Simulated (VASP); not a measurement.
A run of VASP 6.6.1 is set up as follows.

File INCAR:

```
  PREC = Accurate
  ENCUT = 520
  EDIFF = 1E-6
  ISMEAR = 0
  SIGMA = 0.05
  LREAL = False
  LASPH = True
  NELM = 60
  ALGO = Normal
  ISIF = 2
  LWAVE = False
  LCHARG = True
  GGA = PE
  LELF = True
  LVHAR = True
  NBANDS = 64
```

File KPOINTS:

```
Automatic mesh
0
Gamma
  6 6 6
```

Contents of POSCAR:

```
SnO2
1.0
    4.9665527144      0.0000000000      0.0000000000
    0.0000000000      6.2848004034      0.0000000000
    0.0000000000      0.0000000000      5.5006452671
Sn O
4 8
Direct
    0.5000000000      0.6651654903      0.7500000000
    0.0000000000      0.8348345097      0.2500000000
    0.5000000000      0.3348345097      0.2500000000
    0.0000000000      0.1651654903      0.7500000000
    0.7301204269      0.6070551965      0.0781681516
    0.2301204269      0.8929448035      0.9218318484
    0.7698795731      0.8929448035      0.5781681516
    0.2698795731      0.6070551965      0.4218318484
    0.7301204269      0.3929448035      0.5781681516
    0.2301204269      0.1070551965      0.4218318484
    0.7698795731      0.1070551965      0.0781681516
    0.2698795731      0.3929448035      0.9218318484
```

Potentials or basis: VASP PAW PBE potentials, release 64 (Sn_d, O).

The run is started by

```console
$ cat potpaw_PBE.64/Sn_d/POTCAR potpaw_PBE.64/O/POTCAR > POTCAR
$ mpirun -np 1 vasp_std > vasp.out
```

Q: What does it give for the largest force?

A: 0.301 eV/Å.

Q: What does it give for the band gap on the k mesh?

A: Zero (filled and empty bands touch).

Forces in eV/Å, atoms in the order of the input:
```
Sn   0.000 -0.272  0.000
Sn   0.000  0.272  0.000
Sn   0.000  0.272  0.000
Sn   0.000 -0.272  0.000
O   -0.222  0.186 -0.081
O   -0.222 -0.186  0.081
O    0.222 -0.186 -0.081
O    0.222  0.186  0.081
O   -0.222 -0.186 -0.081
O   -0.222  0.186  0.081
O    0.222  0.186 -0.081
O    0.222 -0.186  0.081
```

Caveat: the cell stands under tension; semilocal functionals underestimate gaps, and a narrow one can read as zero; spin-orbit coupling is left out, which moves the levels of the heavy elements.

The PBE single point behind this (12 atoms in its input) took 7.7 min of wall time on one MPI rank of Intel Xeon Platinum 8488C (Sapphire Rapids). The host was shared with other jobs.
